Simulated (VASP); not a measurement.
# InAg2 (P1) in VASP: single point with r2SCAN

Aim: the single point of InAg2 with r2SCAN.

Program: VASP 6.6.1. These are calculated values, not measurements. Logs are shortened: lines on timing, memory, paths and dates and some standing lists are left out, and cuts for length are marked.

### Step 1. The cell of the first run

The typed cell holds 3 atoms: a = 4.923 Å, b = 4.887 Å, c = 4.951 Å, α = 59.40°, β = 60.40°, γ = 59.95°.

### Step 2. Single point, r2SCAN

The input, POSCAR:

```
InAg2
1.0
   -0.0106370000      3.4802670000      3.4812760000
    3.4743740000      0.0347020000      3.4359370000
    3.5204010000      3.4809550000     -0.0113250000
In Ag
1 2
Direct
    0.9687200000      0.0326820000      0.0094530000
    0.2847780000      0.2104720000      0.2488950000
    0.7602290000      0.7121890000      0.7810040000
```

The input, INCAR.step1:

```
SYSTEM = InAg2
PREC = Accurate
ENCUT = 440
ISMEAR = -5
SIGMA = 0.1
LREAL = .False.
LASPH = .True.
NELM = 120
NBANDS = 24
GGA = PE
ALGO = Normal
EDIFF = 1E-5
LWAVE = .True.
LCHARG = .False.
GGA_COMPAT = .False.
```

The input, INCAR.step2:

```
SYSTEM = InAg2
PREC = Accurate
ENCUT = 440
EDIFF = 1E-6
ISMEAR = -5
SIGMA = 0.1
LREAL = .False.
LASPH = .True.
NELM = 120
ALGO = Normal
ISIF = 2
LWAVE = .False.
LCHARG = .True.
METAGGA = R2SCAN
LMIXTAU = .True.
LELF = .True.
LVHAR = .True.
NBANDS = 24
ISTART = 1
GGA_COMPAT = .False.
```

The input, KPOINTS:

```
regular mesh
0
Gamma
  5 5 5
  0 0 0
```

Potentials or basis: VASP PAW PBE potentials, release 64 (In_d, Ag).

The run is started by

```
> cat potpaw_PBE.64/In_d/POTCAR potpaw_PBE.64/Ag/POTCAR > POTCAR
> cp INCAR.step1 INCAR
> mpirun -np 1 vasp_std > vasp.out
> cp INCAR.step2 INCAR
> mpirun -np 1 vasp_std > vasp.out
```

OUTCAR:

```text
SYSTEM = InAg2
   PREC = Accurate
   ENCUT = 440
   EDIFF = 1E-6
   ISMEAR = -5
   LREAL = .False.
   LASPH = .True.
   NELM = 120
   ISIF = 2
   METAGGA = R2SCAN
   ISTART = 1

 ion  position               nearest neighbor table
   1  0.969  0.033  0.009-   3 2.70   2 2.77   2 2.97   3 3.06   2 3.10   3 3.12   3 3.20   2 3.27

   2  0.285  0.210  0.249-   1 2.77   1 2.97   1 3.10   1 3.27   3 3.38   3 3.39   3 3.44   3 3.49
                             3 3.55
   3  0.760  0.712  0.781-   1 2.70   1 3.06   1 3.12   1 3.20   2 3.38   2 3.39   2 3.44   2 3.49
                             2 3.55

  LATTYP: Found a triclinic cell.
 ALAT       =     8.4125306449
 B/A-ratio  =     0.5794532895
 C/A-ratio  =     0.5851468500
 COS(alpha) =     0.0003116980
 COS(beta)  =     0.2910499913
 COS(gamma) =     0.8614710411

  Lattice vectors:

 A1 = (  -3.4283470000,   3.4115510000,  -6.8831990000)
 A2 = (   0.0460270000,   3.4462530000,  -3.4472620000)
 A3 = (   0.0106370000,  -3.4802670000,  -3.4812760000)

Analysis of symmetry for initial positions (statically):
=====================================================================
 Subroutine PRICEL returns:
 Original cell was already a primitive cell.

 Routine SETGRP: Setting up the symmetry group for a
 triclinic supercell.

 Subroutine GETGRP returns: Found  1 space group operations
 (whereof  1 operations were pure point group operations)
 out of a pool of  2 trial point group operations.

The static configuration has the point symmetry C_1 .

Analysis of symmetry for dynamics (positions and initial velocities):
=====================================================================
 Subroutine PRICEL returns:
 Original cell was already a primitive cell.

 Routine SETGRP: Setting up the symmetry group for a
 triclinic supercell.

 Subroutine GETGRP returns: Found  1 space group operations
 (whereof  1 operations were pure point group operations)
 out of a pool of  2 trial point group operations.

The dynamic configuration has the point symmetry C_1 .

 Subroutine INISYM returns: Found  1 space group operations
 (whereof  1 operations are pure point group operations),
 and found     1 'primitive' translations

----------------------------------------------------------------------------------------

                                     Primitive cell

  volume of cell :      84.0388

  direct lattice vectors                    reciprocal lattice vectors
    -0.010637000  3.480267000  3.481276000    -0.142323978  0.144400260  0.142457720
     3.474374000  0.034702000  3.435937000     0.144666277 -0.145829882  0.146229641
     3.520401000  3.480955000 -0.011325000     0.140853655  0.144359559 -0.143887342

  length of vectors
     4.922565807  4.886526577  4.950797832     0.247793768  0.252146375  0.247755931

  position of ions in fractional coordinates (direct lattice)
     0.968720000  0.032682000  0.009453000
     0.284778000  0.210472000  0.248895000
     0.760229000  0.712189000  0.781004000

  ion indices of the primitive-cell ions
   primitive index   ion index
                 1           1
                 2           2
                 3           3

----------------------------------------------------------------------------------------

 KPOINTS: regular mesh

Automatic generation of k-mesh.
 Grid dimensions read from file:
 generate k-points for:    5    5    5

 Generating k-lattice:

  Cartesian coordinates                     Fractional coordinates (reciprocal lattice)
    -0.028464796  0.028880052  0.028491544     0.200000000  0.000000000  0.000000000
     0.028933255 -0.029165976  0.029245928    -0.000000000  0.200000000  0.000000000
     0.028170731  0.028871912 -0.028777468     0.000000000  0.000000000  0.200000000

  Length of vectors
     0.049558754  0.050429275  0.049551186

  Shift w.r.t. Gamma in fractional coordinates (k-lattice)
     0.000000000  0.000000000  0.000000000

 TETIRR: Found    372 inequivalent tetrahedra from      750

 Subroutine IBZKPT returns following result:
 ===========================================

 Found     63 irreducible k-points:

 Following reciprocal coordinates:
            Coordinates               Weight
  0.000000  0.000000  0.000000      1.000000
  0.200000 -0.000000 -0.000000      2.000000
  0.400000  0.000000 -0.000000      2.000000
  0.000000  0.200000  0.000000      2.000000
  0.200000  0.200000  0.000000      2.000000
  0.400000  0.200000 -0.000000      2.000000
[... 16 lines left out ...]
 -0.200000  0.200000  0.200000      2.000000
  0.000000  0.400000  0.200000      2.000000
 [... further k-points ...]
   k-points           NKPTS =     63   k-points in BZ     NKDIM =     63   number of bands    NBANDS=     24
   number of dos      NEDOS =    301   number of ions     NIONS =      3
   total plane-waves  NPLWV =  46656
   dimension x,y,z NGX =    36 NGY =   36 NGZ =   36
   dimension x,y,z NGXF=    72 NGYF=   72 NGZF=   72
   ions per type =               1   2
   NGX,Y,Z   is equivalent  to a cutoff of  12.16, 12.25, 12.09 a.u.
   NGXF,Y,Z  is equivalent  to a cutoff of  24.32, 24.50, 24.18 a.u.
 SYSTEM =  InAg2
   PREC   = accura    normal or accurate (medium, high low for compatibility)
   ISTART =      1    job   : 0-new  1-cont  2-samecut
   ICHARG =      0    charge: 1-file 2-atom 10-const
   ISPIN  =      1    spin polarized calculation?
   LNONCOLLINEAR =      F non collinear calculations
   LSORBIT =      F    spin-orbit coupling
   LASPH  =      T    aspherical Exc in radial PAW
   ENCUT  =  440.0 eV  32.34 Ry    5.69 a.u.   8.42  8.36  8.47*2*pi/ulx,y,z
   NELM   =    120;   NELMIN=  2; NELMDL=  0     # of ELM steps
   EDIFF  = 0.1E-05   stopping-criterion for ELM
   LREAL  =      F    real-space projection
[... 7 lines left out ...]
   TEBEG  =    0.0;   TEEND  =   0.0 temperature during run
   PSTRESS=    0.0 pullay stress
   NELECT =      35.0000    total number of electrons
   NUPDOWN=      -1.0000    fix difference up-down
   EMIN   =  10.00;   EMAX   =-10.00  energy-range for DOS
   EFERMI =   0.00;   METHOD = LEGACY
   ISMEAR =    -5;   SIGMA  =   0.10  broadening in eV -4-tet -1-fermi 0-gaus
   EFERMI_NEDOS =   21; number of points for ismear=-14 and -15
   IALGO  =     38    algorithm
   IMIX   =      4    mixing-type and parameters
     AMIX     =   0.40;   BMIX     =  1.00
     AMIX_MAG =   1.60;   BMIX_MAG =  1.00
  volume/ion in A,a.u.               =      28.01       189.04
  Fermi-wavevector in a.u.,A,eV,Ry     =   1.222562  2.310307 20.336056  1.494658
  Thomas-Fermi vector in A             =   2.357704
   LORBIT       =      0    0 simple, 1 ext, 2 COOP (PROOUT), +10 PAW based schemes
   METAGGA = R2SCAN    functional components
   LHFCALC =     F    Hartree Fock is set to
   AEXX    =    0.0000 exact exchange contribution
   IVDW    =     0    specifies the selected vdW correction
   LEPSILON=     F    determine dielectric tensor
   LRPA    =     F    only Hartree local field effects (RPA)
 non-spin polarized calculation
 Fermi weights with tetrahedron method with Bloechl corrections
  energy-cutoff  :      440.00
  volume of cell :       84.04
 maximum number of plane-waves:      1783
 NGX is ok and might be reduce to    36
   NGX = 17   NGY = 17   NGZ = 17

 number of electron      35.0000001 magnetization

 Free energy of the ion-electron system (eV)
  ---------------------------------------------------
  ext. energy  EPLUGINS =         0.00000000
  ---------------------------------------------------
  free energy    TOTEN  =       -64.13262672 eV

  energy without entropy =      -64.13262672  energy(sigma->0) =      -64.13262672

 E-fermi :   4.5058     XC(G=0): -10.0692

 val. band max:        4.5918520490   @ k =   0.0000   0.4000   0.4000
 cond. band min:       4.2585985469   @ k =   0.2000   0.2000   0.4000
 fundamental gap:     -0.3332535021
 Fermi energy:         4.5057740346

 k-point     1 :       0.0000    0.0000    0.0000
  band No.  band energies     occupation
      1     -10.6399      2.00000
      2     -10.6070      2.00000
      3     -10.5904      2.00000
      4     -10.5585      2.00000
      5     -10.5531      2.00000
      6      -2.9992      2.00000
[... 16 lines left out ...]
     23       9.1850      0.00000
     24       9.4920      0.00000

 k-point     2 :       0.2000   -0.0000   -0.0000
  band No.  band energies     occupation
      1     -10.6397      2.00000
      2     -10.6082      2.00000
      3     -10.5902      2.00000
      4     -10.5576      2.00000
      5     -10.5521      2.00000
      6      -2.6972      2.00000
[... 16 lines left out ...]
     23      10.2639      0.00000
     24      11.1149      0.00000

 k-point     3 :       0.4000    0.0000   -0.0000
  band No.  band energies     occupation
      1     -10.6399      2.00000
      2     -10.6100      2.00000
      3     -10.5899      2.00000
      4     -10.5561      2.00000
      5     -10.5504      2.00000
      6      -2.1059      2.00000
[... 16 lines left out ...]
     23      10.5272      0.00000
     24      12.7514      0.00000

 k-point     4 :       0.0000    0.2000    0.0000
  band No.  band energies     occupation
      1     -10.6418      2.00000
      2     -10.6057      2.00000
      3     -10.5891      2.00000
      4     -10.5577      2.00000
      5     -10.5522      2.00000
      6      -2.6931      2.00000
[... 16 lines left out ...]
     23      10.1197      0.00000
     24      11.0764      0.00000

 k-point     5 :       0.2000    0.2000    0.0000
  band No.  band energies     occupation
      1     -10.6389      2.00000
      2     -10.6111      2.00000
      3     -10.5886      2.00000
      4     -10.5554      2.00000
      5     -10.5538      2.00000
      6      -2.5929      2.00000
[... 16 lines left out ...]
     23      10.9859      0.00000
     24      11.7774      0.00000

 k-point     6 :       0.4000    0.2000   -0.0000
  band No.  band energies     occupation
      1     -10.6373      2.00000
      2     -10.6149      2.00000
      3     -10.5880      2.00000
      4     -10.5540      2.00000
      5     -10.5528      2.00000
      6      -2.0991      2.00000
[... 16 lines left out ...]
     23      11.3614      0.00000
     24      13.2507      0.00000
[... 379 lines left out ...]
 k-point    21 :       0.4000    0.2000    0.2000
  band No.  band energies     occupation
      1     -10.6384      2.00000
      2     -10.6111      2.00000
      3     -10.5902      2.00000
      4     -10.5562      2.00000
      5     -10.5510      2.00000
      6      -2.2835      2.00000
[... 16 lines left out ...]
     23      10.6304      0.00000
     24      11.6462      0.00000

 k-point    22 :      -0.4000    0.2000    0.2000
  band No.  band energies     occupation
      1     -10.6398      2.00000
      2     -10.6091      2.00000
      3     -10.5904      2.00000
      4     -10.5566      2.00000
      5     -10.5488      2.00000
      6      -1.9094      2.00000
[... 16 lines left out ...]
     23      12.4091      0.00000
     24      12.7327      0.00000

 k-point    23 :      -0.2000    0.2000    0.2000
  band No.  band energies     occupation
      1     -10.6414      2.00000
      2     -10.6055      2.00000
      3     -10.5905      2.00000
      4     -10.5585      2.00000
      5     -10.5480      2.00000
      6      -2.1421      2.00000
[... 16 lines left out ...]
     23      11.4031      0.00000
     24      13.0364      0.00000

 k-point    24 :       0.0000    0.4000    0.2000
  band No.  band energies     occupation
      1     -10.6442      2.00000
      2     -10.6028      2.00000
      3     -10.5889      2.00000
      4     -10.5587      2.00000
      5     -10.5482      2.00000
      6      -2.1339      2.00000
[... 16 lines left out ...]
     23      11.3775      0.00000
     24      12.7615      0.00000

 [... further k-points ...]
[... 5 lines left out ...]
  --------------------------------------------------------------------------------------
  -------------------------------------------------------------------------------------
  Total       -3.1811144     -3.1248461     -2.9000646     -0.6210006     -0.0050352      0.2169010
  in kB      -60.6471038    -59.5743637    -55.2889640    -11.8392128     -0.0959945      4.1351594
  external PRESSURE =     -58.5034772 kB  Pullay stress =       0.0000000 kB

 VOLUME and BASIS-vectors are now :
 -----------------------------------------------------------------------------
  energy-cutoff  :      440.00
  volume of cell :       84.04
      direct lattice vectors                 reciprocal lattice vectors
    -0.010637000  3.480267000  3.481276000    -0.142323978  0.144400260  0.142457720
     3.474374000  0.034702000  3.435937000     0.144666277 -0.145829882  0.146229641
     3.520401000  3.480955000 -0.011325000     0.140853655  0.144359559 -0.143887342

 POSITION                                       TOTAL-FORCE (eV/Angst)
 -----------------------------------------------------------------------------------
      0.13652      3.40544      3.48457        -0.645539      0.575520     -0.144036
      1.60444      1.86480      1.71174         0.230542     -0.200298     -0.200610
      5.21577      5.38915      5.08476         0.414997     -0.375222      0.344647
 -----------------------------------------------------------------------------------
    total drift:                               -0.000990      0.001419     -0.000112

  FREE ENERGIE OF THE ION-ELECTRON SYSTEM (eV)
  ---------------------------------------------------
  free  energy   TOTEN  =       -64.1326267182 eV

  energy  without entropy=      -64.1326267182  energy(sigma->0) =      -64.13262672
```

Run time: 9.6 min. Hardware: 1 thread of Intel Xeon 8259CL, shared host; peak memory 0.28 GiB.

Results:

```
Free energy            : -64.1326 eV
Pressure               : -5.9 GPa
Largest force          : 0.877 eV/Å
Band gap on the k mesh : zero (an odd number of electrons rules out a gap without spin polarisation)
```

Forces on the atoms (eV/Å):
```
In  -0.646  0.576 -0.144
Ag   0.231 -0.200 -0.201
Ag   0.415 -0.375  0.345
```

Levels at points of the mesh, in eV from the Fermi level:
```tsv
k point	band 16	band 17	band 18	band 19	band 20	band 21
(0.00, 0.00, 0.00)	-3.81	3.06	3.18	3.41	3.67	4.14
```

Caveat: the cell stands under tension; the PAW data sets were made with another functional, which shifts forces and pressure a little; spin-orbit coupling is left out, which moves the levels of the heavy elements; tetrahedron occupations give inexact forces and stress in metals.
